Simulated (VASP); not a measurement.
# TaSb (rocksalt type) (Fm-3m) in VASP: further runs

The runs below take TaSb (rocksalt type) through single point, with LDA.

Everything below comes from runs of VASP 6.6.1. Logs are shortened: lines on timing, memory, paths and dates and some standing lists are left out, and cuts for length are marked.

**1. The cell of the first run**

Symmetry: Fm-3m, No. 225, cubic system. Conventional cell: a = 4.674 Å, b = 4.674 Å, c = 4.674 Å, α = 90.00°, β = 90.00°, γ = 90.00°. Ta (site symmetry m-3m) has 6 Sb at 2.34 Å within 3.1 Å. Within 3.1 Å of Sb (site symmetry m-3m) lie 6 Ta at 2.34 Å.

**2. Single point, LDA (12.76 Å³/atom)**

Input file INCAR:

```
PREC = Accurate
ENCUT = 500
EDIFF = 1E-6
ISMEAR = -1
SIGMA = 0.05
LREAL = F
LASPH = T
NELM = 120
ALGO = Normal
ISIF = 2
LWAVE = F
LCHARG = F
GGA = CA
NBANDS = 15
GGA_COMPAT = F
```

Input file KPOINTS:

```
Automatic mesh
0
Gamma
  13 13 13
```

Input file POSCAR:

```
TaSb
1.0
    0.0000000000      2.3369443994      2.3369443994
    2.3369443994      0.0000000000      2.3369443994
    2.3369443994      2.3369443994      0.0000000000
Ta Sb
1 1
Direct
    0.0000000000      0.0000000000      0.0000000000
    0.5000000000      0.5000000000      0.5000000000
```

Potentials or basis: VASP PAW LDA potentials, release 64 (Ta_pv, Sb).

The run is started by

```
> cat potpaw_LDA.64/Ta_pv/POTCAR potpaw_LDA.64/Sb/POTCAR > POTCAR
> mpirun -np 1 vasp_std > vasp.out
```

OUTCAR:

```text
PREC = Accurate
   ENCUT = 500
   EDIFF = 1E-6
   ISMEAR = -1
   LREAL = F
   LASPH = T
   NELM = 120
   ISIF = 2
   GGA = CA

 ion  position               nearest neighbor table
   1  0.000  0.000  0.000-   2 2.34   2 2.34   2 2.34   2 2.34   2 2.34   2 2.34
   2  0.500  0.500  0.500-   1 2.34   1 2.34   1 2.34   1 2.34   1 2.34   1 2.34

  LATTYP: Found a face centered cubic cell.
 ALAT       =     4.6738887988

  Lattice vectors:

 A1 = (   0.0000000000,   2.3369443994,   2.3369443994)
 A2 = (   2.3369443994,   0.0000000000,   2.3369443994)
 A3 = (   2.3369443994,   2.3369443994,   0.0000000000)

Analysis of symmetry for initial positions (statically):
=====================================================================
 Subroutine PRICEL returns:
 Original cell was already a primitive cell.

 Routine SETGRP: Setting up the symmetry group for a
 face centered cubic supercell.

 Subroutine GETGRP returns: Found 48 space group operations
 (whereof 48 operations were pure point group operations)
 out of a pool of 48 trial point group operations.

The static configuration has the point symmetry O_h .

Analysis of symmetry for dynamics (positions and initial velocities):
=====================================================================
 Subroutine PRICEL returns:
 Original cell was already a primitive cell.

 Routine SETGRP: Setting up the symmetry group for a
 face centered cubic supercell.

 Subroutine GETGRP returns: Found 48 space group operations
 (whereof 48 operations were pure point group operations)
 out of a pool of 48 trial point group operations.

The dynamic configuration has the point symmetry O_h .

 Subroutine INISYM returns: Found 48 space group operations
 (whereof 48 operations are pure point group operations),
 and found     1 'primitive' translations

----------------------------------------------------------------------------------------

                                     Primitive cell

  volume of cell :      25.5256

  direct lattice vectors                    reciprocal lattice vectors
     0.000000000  2.336944399  2.336944399    -0.213954598  0.213954598  0.213954598
     2.336944399  0.000000000  2.336944399     0.213954598 -0.213954598  0.213954598
     2.336944399  2.336944399  0.000000000     0.213954598  0.213954598 -0.213954598

  length of vectors
     3.304938464  3.304938464  3.304938464     0.370580235  0.370580235  0.370580235

  position of ions in fractional coordinates (direct lattice)
     0.000000000  0.000000000  0.000000000
     0.500000000  0.500000000  0.500000000

  ion indices of the primitive-cell ions
   primitive index   ion index
                 1           1
                 2           2

----------------------------------------------------------------------------------------

 KPOINTS: Automatic mesh

Automatic generation of k-mesh.
 Grid dimensions read from file:
 generate k-points for:   13   13   13

 Generating k-lattice:

  Cartesian coordinates                     Fractional coordinates (reciprocal lattice)
    -0.016458046  0.016458046  0.016458046     0.076923077  0.000000000  0.000000000
     0.016458046 -0.016458046  0.016458046     0.000000000  0.076923077  0.000000000
     0.016458046  0.016458046 -0.016458046     0.000000000  0.000000000  0.076923077

  Length of vectors
     0.028506172  0.028506172  0.028506172

  Shift w.r.t. Gamma in fractional coordinates (k-lattice)
     0.000000000  0.000000000  0.000000000

 Subroutine IBZKPT returns following result:
 ===========================================

 Found     84 irreducible k-points:

 Following reciprocal coordinates:
            Coordinates               Weight
  0.000000  0.000000  0.000000      1.000000
  0.076923  0.000000  0.000000      8.000000
  0.153846  0.000000  0.000000      8.000000
  0.230769  0.000000  0.000000      8.000000
  0.307692  0.000000  0.000000      8.000000
  0.384615  0.000000  0.000000      8.000000
[... 16 lines left out ...]
  0.384615  0.153846  0.000000     24.000000
  0.461538  0.153846  0.000000     24.000000
 [... further k-points ...]
   k-points           NKPTS =     84   k-points in BZ     NKDIM =     84   number of bands    NBANDS=     15
   number of dos      NEDOS =    301   number of ions     NIONS =      2
   total plane-waves  NPLWV =  13824
   dimension x,y,z NGX =    24 NGY =   24 NGZ =   24
   dimension x,y,z NGXF=    48 NGYF=   48 NGZF=   48
   ions per type =               1   1
   NGX,Y,Z   is equivalent  to a cutoff of  12.07, 12.07, 12.07 a.u.
   NGXF,Y,Z  is equivalent  to a cutoff of  24.15, 24.15, 24.15 a.u.
 SYSTEM =  unknown system
   PREC   = accura    normal or accurate (medium, high low for compatibility)
   ISTART =      0    job   : 0-new  1-cont  2-samecut
   ICHARG =      2    charge: 1-file 2-atom 10-const
   ISPIN  =      1    spin polarized calculation?
   LNONCOLLINEAR =      F non collinear calculations
   LSORBIT =      F    spin-orbit coupling
   LASPH  =      T    aspherical Exc in radial PAW
   ENCUT  =  500.0 eV  36.75 Ry    6.06 a.u.   6.03  6.03  6.03*2*pi/ulx,y,z
   NELM   =    120;   NELMIN=  2; NELMDL= -5     # of ELM steps
   EDIFF  = 0.1E-05   stopping-criterion for ELM
   LREAL  =      F    real-space projection
   EDIFFG = 0.1E-04   stopping-criterion for IOM
   NSW    =      0    number of steps for IOM
   IBRION =     -1    ionic relax: 0-MD 1-quasi-New 2-CG
   NFREE  =      0    steps in history (QN), initial steepest desc. (CG)
   ISIF   =      2    stress and relaxation
   ISYM   =      2    0-nonsym 1-usesym 2-fastsym
   POTIM  = 0.5000    time-step for ionic-motion
   TEBEG  =    0.0;   TEEND  =   0.0 temperature during run
   PSTRESS=    0.0 pullay stress
   NELECT =      16.0000    total number of electrons
   NUPDOWN=      -1.0000    fix difference up-down
   EMIN   =  10.00;   EMAX   =-10.00  energy-range for DOS
   EFERMI =   0.00;   METHOD = LEGACY
   ISMEAR =    -1;   SIGMA  =   0.05  broadening in eV -4-tet -1-fermi 0-gaus
   EFERMI_NEDOS =   21; number of points for ismear=-14 and -15
   IALGO  =     38    algorithm
   IMIX   =      4    mixing-type and parameters
     AMIX     =   0.40;   BMIX     =  1.00
     AMIX_MAG =   1.60;   BMIX_MAG =  1.00
  volume/ion in A,a.u.               =      12.76        86.13
  Fermi-wavevector in a.u.,A,eV,Ry     =   1.401059  2.647618 26.707781  1.962967
  Thomas-Fermi vector in A             =   2.523958
   LORBIT       =      0    0 simple, 1 ext, 2 COOP (PROOUT), +10 PAW based schemes
   GGA     = CA    functional components
   LHFCALC =     F    Hartree Fock is set to
   AEXX    =    0.0000 exact exchange contribution
   IVDW    =     0    specifies the selected vdW correction
   LEPSILON=     F    determine dielectric tensor
   LRPA    =     F    only Hartree local field effects (RPA)
 non-spin polarized calculation
  energy-cutoff  :      500.00
  volume of cell :       25.53
 maximum number of plane-waves:       660
   NGX = 13   NGY = 13   NGZ = 13

 number of electron      16.0000001 magnetization

 Free energy of the ion-electron system (eV)
  ---------------------------------------------------
  ext. energy  EPLUGINS =         0.00000000
  ---------------------------------------------------
  free energy    TOTEN  =        -9.22243040 eV

  energy without entropy =       -9.21053338  energy(sigma->0) =       -9.21648189

 E-fermi :  15.9444     XC(G=0): -14.1619

 val. band max:       15.9390737342   @ k =  -0.2308   0.3846   0.1538
 cond. band min:      15.9445214220   @ k =   0.3846   0.0000   0.0000
 fundamental gap:      0.0054476878
 Fermi energy:        15.9444423968

 k-point     1 :       0.0000    0.0000    0.0000
  band No.  band energies     occupation
      1     -18.7177      2.00000
      2     -18.7177      2.00000
      3     -18.7177      2.00000
      4      -0.7262      2.00000
      5      13.2526      2.00000
      6      13.2526      2.00000
      7      13.2526      2.00000
      8      15.4254      1.99994
      9      15.4254      1.99994
     10      18.6926      0.00000
     11      18.6926      0.00000
     12      18.6926      0.00000
     13      20.6718      0.00000
     14      29.1277      0.00000
     15      29.4900      0.00000

 k-point     2 :       0.0769    0.0000    0.0000
  band No.  band energies     occupation
      1     -18.7591      2.00000
      2     -18.7121      2.00000
      3     -18.7121      2.00000
      4      -0.5296      2.00000
      5      12.8096      2.00000
      6      13.2262      2.00000
      7      13.2262      2.00000
      8      14.8116      2.00000
      9      14.8116      2.00000
     10      18.5608      0.00000
     11      19.6163      0.00000
     12      19.6163      0.00000
     13      21.1325      0.00000
     14      29.4268      0.00000
     15      29.5807      0.00000

 k-point     3 :       0.1538    0.0000    0.0000
  band No.  band energies     occupation
      1     -18.8716      2.00000
      2     -18.6964      2.00000
      3     -18.6964      2.00000
      4       0.0415      2.00000
      5      11.7419      2.00000
      6      12.7185      2.00000
      7      12.7185      2.00000
      8      14.3514      2.00000
      9      14.3514      2.00000
     10      18.1899      0.00000
     11      21.4148      0.00000
     12      21.4148      0.00000
     13      22.3798      0.00000
     14      28.4269      0.00000
     15      29.4635      0.00000
[... 343 lines left out ...]
 k-point    23 :       0.3846    0.1538    0.0000
  band No.  band energies     occupation
      1     -19.1939      2.00000
      2     -18.7421      2.00000
      3     -18.7094      2.00000
      4       2.8178      2.00000
      5       8.2159      2.00000
      6      10.2302      2.00000
      7      11.2809      2.00000
      8      14.5893      2.00000
      9      16.5246      0.00002
     10      18.4300      0.00000
     11      22.6426      0.00000
     12      22.6752      0.00000
     13      26.1883      0.00000
     14      27.1131      0.00000
     15      27.4419      0.00000

 k-point    24 :       0.4615    0.1538    0.0000
  band No.  band energies     occupation
      1     -19.2895      2.00000
      2     -18.7239      2.00000
      3     -18.7071      2.00000
      4       3.9529      2.00000
      5       7.1559      2.00000
      6       9.9035      2.00000
      7      10.6476      2.00000
      8      15.3637      1.99998
      9      16.7921      0.00000
     10      17.9322      0.00000
     11      21.8680      0.00000
     12      22.8803      0.00000
     13      25.0602      0.00000
     14      28.1485      0.00000
     15      29.1021      0.00000

 [... further k-points ...]
[... 5 lines left out ...]
  --------------------------------------------------------------------------------------
  -------------------------------------------------------------------------------------
  Total       33.9344620     33.9344620     33.9344620      0.0000000      0.0000000      0.0000000
  in kB     2129.9843631   2129.9843631   2129.9843631      0.0000000      0.0000000      0.0000000
  external PRESSURE =    2129.9843631 kB  Pullay stress =       0.0000000 kB

 VOLUME and BASIS-vectors are now :
 -----------------------------------------------------------------------------
  energy-cutoff  :      500.00
  volume of cell :       25.53
      direct lattice vectors                 reciprocal lattice vectors
     0.000000000  2.336944399  2.336944399    -0.213954598  0.213954598  0.213954598
     2.336944399  0.000000000  2.336944399     0.213954598 -0.213954598  0.213954598
     2.336944399  2.336944399  0.000000000     0.213954598  0.213954598 -0.213954598

 POSITION                                       TOTAL-FORCE (eV/Angst)
 -----------------------------------------------------------------------------------
      0.00000      0.00000      0.00000         0.000000      0.000000      0.000000
      2.33694      2.33694      2.33694        -0.000000     -0.000000     -0.000000
 -----------------------------------------------------------------------------------
    total drift:                                0.000000     -0.000000     -0.000000

  FREE ENERGIE OF THE ION-ELECTRON SYSTEM (eV)
  ---------------------------------------------------
  free  energy   TOTEN  =        -9.2224303979 eV

  energy  without entropy=       -9.2105333766  energy(sigma->0) =       -9.21648189
```

Run time: 15 s. Hardware: 1 thread of Intel Xeon (Emerald Rapids), shared host; peak memory 0.15 GiB.

What came out:

* Free energy: -9.2224 eV
* Pressure: 213.0 GPa
* Band gap on the k mesh: zero (bands 8 and 9 overlap by 2.40 eV)

Caveat: the cell stands under pressure; spin-orbit coupling is left out, which moves the levels of the heavy elements.

(Part 1 of 2 ends here.)

The gap in the log of VASP goes by the Fermi energy; the results here count the filled bands.